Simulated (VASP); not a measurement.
Wanted: the native input for a VASP 6.6.1 run.

| Property | Result |
| --- | --- |
| Task | relaxation of cell and atoms |
| Functional | PBE |
| Potentials or basis | VASP PAW PBE potentials, release 64 (Mg, Mn_pv) |
| Cutoff | 600 eV |
| k mesh | 10 × 10 × 10 |
| Occupations | gaussian, width 0.1 eV |
| Spin | no spin polarisation |
| Dipole correction | no |
| Further INCAR settings | ALGO = Fast; EDIFF = 1e-06; IBRION = 2; EDIFFG = -0.01; NSW = 80; ISIF = 3 |

The structure of Mg3Mn lies in POSCAR:

```
Mg3Mn
1.0
    4.2975710000      0.0000000000      0.0000000000
    0.0000000000      4.2975710000      0.0000000000
    0.0000000000      0.0000000000      4.2975710000
Mg Mn
3 1
Direct
    0.5000000000      0.5000000000      0.0000000000
    0.5000000000      0.0000000000      0.5000000000
    0.0000000000      0.5000000000      0.5000000000
    0.0000000000      0.0000000000      0.0000000000
```

The input as run:

INCAR

```
SYSTEM = Mg3Mn
PREC = Accurate
ENCUT = 600
EDIFF = 1E-6
ISMEAR = 0
SIGMA = 0.1
LREAL = .FALSE.
LASPH = .TRUE.
NELM = 60
ALGO = Fast
ISIF = 3
LWAVE = .FALSE.
LCHARG = .FALSE.
GGA = PE
IBRION = 2
NSW = 80
EDIFFG = -0.01
```

KPOINTS

```
Automatic mesh
0
G
  10 10 10
  0 0 0
```

Potentials or basis: VASP PAW PBE potentials, release 64 (Mg, Mn_pv).

Launch:

```sh
$ cat potpaw_PBE.64/Mg/POTCAR potpaw_PBE.64/Mn_pv/POTCAR > POTCAR
$ mpirun -np 1 vasp_std > vasp.out
```

Results of the run:

* Relaxed volume: 17.79 Å³/atom
* Relaxed cell: a = 4.144 Å, b = 4.144 Å, c = 4.144 Å, α = 90.00°, β = 90.00°, γ = 90.00°
* Space group after relaxing (to 0.1 Å): Pm-3m (No. 221)
* Energy gained by relaxing: 39.2 meV/atom
* Ionic steps: 10
* Pressure after relaxing: 0.0 GPa
* Band gap on the k mesh: zero (an odd number of electrons rules out a gap without spin polarisation)

Caveat: the highest band is partly filled, so the run has too few bands; the run has no spin polarisation.

Run time: 7.2 min on 1 thread of Intel(R) Xeon(R) Platinum 8488C (Sapphire Rapids) (shared host), peak memory 0.27 GiB.
